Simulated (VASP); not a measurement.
A run of VASP 6.6.1 is set up as follows.

File POSCAR:

```
Ge
1.0
    0.0000000000      2.8467387326      5.0465209841
    2.5949483446      0.0000000000      5.0465209841
    2.5949483446      2.8467387326      0.0000000000
Ge
4
Direct
    0.7818700000      0.7818700000      0.2181300000
    0.2181300000      0.2181300000      0.7818700000
    0.2735100000      0.7264900000      0.2735100000
    0.7264900000      0.2735100000      0.7264900000
```

The input INCAR.step1:

```
PREC = Accurate
ENCUT = 520
ISMEAR = 0
SIGMA = 0.1
LREAL = F
LASPH = T
NELM = 60
NBANDS = 36
GGA = PE
ALGO = Normal
EDIFF = 1E-4
LWAVE = T
LCHARG = F
```

The input INCAR.step2:

```
PREC = Accurate
ENCUT = 520
EDIFF = 1E-6
ISMEAR = 0
SIGMA = 0.1
LREAL = F
LASPH = T
NELM = 60
ALGO = Normal
ISIF = 2
LWAVE = F
LCHARG = F
METAGGA = R2SCAN
LMIXTAU = T
NBANDS = 36
ISTART = 1
```

KPOINTS

```
Automatic mesh
0
Gamma
  6 6 6
```

Potentials or basis: VASP PAW PBE potentials, release 64 (Ge_d).

Launch:

```sh
$ cat potpaw_PBE.64/Ge_d/POTCAR > POTCAR
$ cp INCAR.step1 INCAR
$ mpirun -np 1 vasp_std > vasp.out
$ cp INCAR.step2 INCAR
$ mpirun -np 1 vasp_std > vasp.out
```

Q: Estimate the largest force.

A: 0.035 eV/Å.

Q: What does it give for the pressure?

A: 0.7 GPa.

Q: Predict the band gap on the k mesh.

A: Zero (bands 28 and 29 overlap by 3.70 eV).

Stress tensor (GPa, compression positive):
```
 2.39  0.00  0.00
 0.00  0.15  0.00
 0.00  0.00 -0.37
```

Caveat: the PAW data sets were made with another functional, which shifts forces and pressure a little.

Timing: the r2SCAN single point behind this (4 atoms in its input) took 6.2 min of wall time on one MPI rank of Intel Xeon Platinum 8375C (Ice Lake). The host was shared, so the time is rough.
